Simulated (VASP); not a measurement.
Here is a VASP 6.6.1 calculation.

File INCAR:

```
PREC = Accurate ; ENCUT = 520
EDIFF = 1E-6 ; ISMEAR = -1
SIGMA = 0.039 ; LREAL = Auto
LASPH = T ; NELM = 100
ALGO = Normal ; ISIF = 2
LWAVE = F ; LCHARG = T
GGA = PS ; LELF = T
LVHAR = T ; NBANDS = 46
```

File KPOINTS:

```
Automatic mesh
0
Gamma
  3 3 4
```

Contents of POSCAR:

```
BP
1.0
    6.3816260704      0.0000000000      0.0000000000
   -3.1908130352      5.5266502944      0.0000000000
    0.0000000000      0.0000000000      5.2953715670
B P
8 8
Direct
    0.1644824691      0.3550886876     -0.0004296205
    0.3178732067      0.1539071507      0.4797782305
    0.1535627133      0.8288604771     -0.0049076821
    0.3483186699      0.6692587377      0.4927380387
    0.6743052777      0.3409269448      0.0180559568
    0.8411146687      0.1851240707      0.5118957123
    0.6659149540      0.8417109374      0.0012909387
    0.8335633392      0.6608176392      0.4762798924
    0.1663650992      0.3403987768      0.3785534168
    0.3421294934      0.1785606013      0.8653876205
    0.1664722427      0.8333326255      0.3669940769
    0.3343718499      0.6710321447      0.8748171760
    0.6569863564      0.3328813842      0.3776137283
    0.8330863819      0.1774735052      0.8714721794
    0.6830793866      0.8457309131      0.3714723273
    0.8194208196      0.6595783713      0.8760068942
```

Potentials or basis: VASP PAW PBE potentials, release 64 (B, P).

Launch:

```bash
$ cat potpaw_PBE.64/B/POTCAR potpaw_PBE.64/P/POTCAR > POTCAR
$ mpirun -np 1 vasp_std > vasp.out
```

Problem. Predict the band gap on the k mesh.

Solution. 0.79 eV, indirect (least direct gap 0.82 eV).

Problem. What does it give for the largest force?

Solution. 2.236 eV/Å.

Problem. Estimate the pressure.

Solution. -0.7 GPa.

Stress tensor (GPa, compression positive):
```
-1.82  0.52 -0.13
 0.52  0.93 -0.07
-0.13 -0.07 -1.30
```

Caveat: the PAW data sets were made with another functional, which shifts forces and pressure a little. A k mesh can miss the band edges.

Cost: the PBEsol single point behind this (16 atoms in its input) took 4.1 min of wall time on one MPI rank of AMD EPYC 7R43 (Zen 3). The host was shared, so the time is rough.
